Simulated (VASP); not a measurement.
Crystal: NiH2Cl.

```
Ni H Cl
1.0
     4.10764    0.00000    0.00000
     0.00000    2.62979    2.67617
     0.00000   -2.62979    2.67617
Ni H Cl
1 2 1
Direct
  0.50000 0.67215 0.67215
  0.50000 0.45412 0.29361
  0.50000 0.29361 0.45412
  0.00000 0.80512 0.80512
```

The cell was generated, and may not be a known phase.

| Item | Value |
| --- | --- |
| Program | VASP 6.6.1 |
| Task | relaxation of cell and atoms |
| Functional | PBE |
| Potentials or basis | VASP PAW PBE potentials, release 64 (Ni, H, Cl) |
| Cutoff | 600 eV |
| k mesh | 4 × 4 × 4 |
| Occupations | gaussian, width 0.1 eV |
| Spin | collinear spin, ferromagnetic start |
| Starting moments | [2.0, 0.0, 0.0, 0.0] μB |

At the start: pressure 0.3 GPa; volume 14.45 Å³/atom.

Task: How do energy, volume and symmetry change on relaxing?

Result: Over 17 steps the energy falls by 3.0 meV/atom and the volume is 15.80 Å³/atom (+9.3 %); space group Amm2 (No. 38, to 0.1 Å) before and after; moment 1.00 μB per cell.

Step by step:
| step | energy change (eV) | largest force (eV/Å) | pressure (GPa) | volume (Å³) |
| --- | --- | --- | --- | --- |
| 1 | 0.0000 | 0.0531 | 0.31 | 57.82 |
| 2 | -0.0008 | 0.0846 | 0.14 | 58.05 |
| 3 | -0.0009 | 0.1203 | 0.10 | 58.13 |
| 4 | -0.0015 | 0.1113 | 0.10 | 58.27 |
| 5 | -0.0030 | 0.0832 | 0.02 | 58.68 |
| 6 | -0.0050 | 0.1030 | -0.01 | 59.51 |
| 7 | -0.0049 | 0.1843 | -0.06 | 61.17 |
| 8 | -0.0056 | 0.1405 | -0.04 | 60.40 |
| 9 | -0.0065 | 0.1392 | -0.06 | 60.64 |
| 10 | -0.0086 | 0.1309 | -0.10 | 61.34 |
| 11 | -0.0106 | 0.1265 | -0.18 | 62.74 |
| 12 | -0.0117 | 0.0592 | 0.09 | 63.17 |
| 13 | -0.0117 | 0.0444 | 0.04 | 63.12 |
| 14 | -0.0117 | 0.0451 | 0.00 | 63.11 |
| 15 | -0.0114 | 0.0612 | -0.07 | 62.92 |
| 16 | -0.0117 | 0.0453 | 0.03 | 63.10 |
| 17 | -0.0119 | 0.0373 | 0.06 | 63.20 |

Final structure:
```xyz
4
Lattice="4.0779 0.0000 0.0000 0.0000 2.8915 2.6800 0.0000 -2.8915 2.6800" Properties=species:S:1:pos:R:3 pbc="T T T"
Ni    2.0389    0.0000    3.6008
H     2.0389    0.4176    2.0006
H     2.0389   -0.4176    2.0006
Cl    0.0000    0.0000    4.3240
```

Caveat: the k points lie up to 0.40 Å⁻¹ apart in the final cell; a cell with one magnetic atom can't hold antiferromagnetic order, which such compounds often take.

The PBE cell relaxation behind this (4 atoms in its input) needed 8.8 min on one MPI rank of Intel Xeon 8259CL. Launch command: `mpirun -np 1 vasp_std > vasp.out`. The host was shared, so the time is rough.
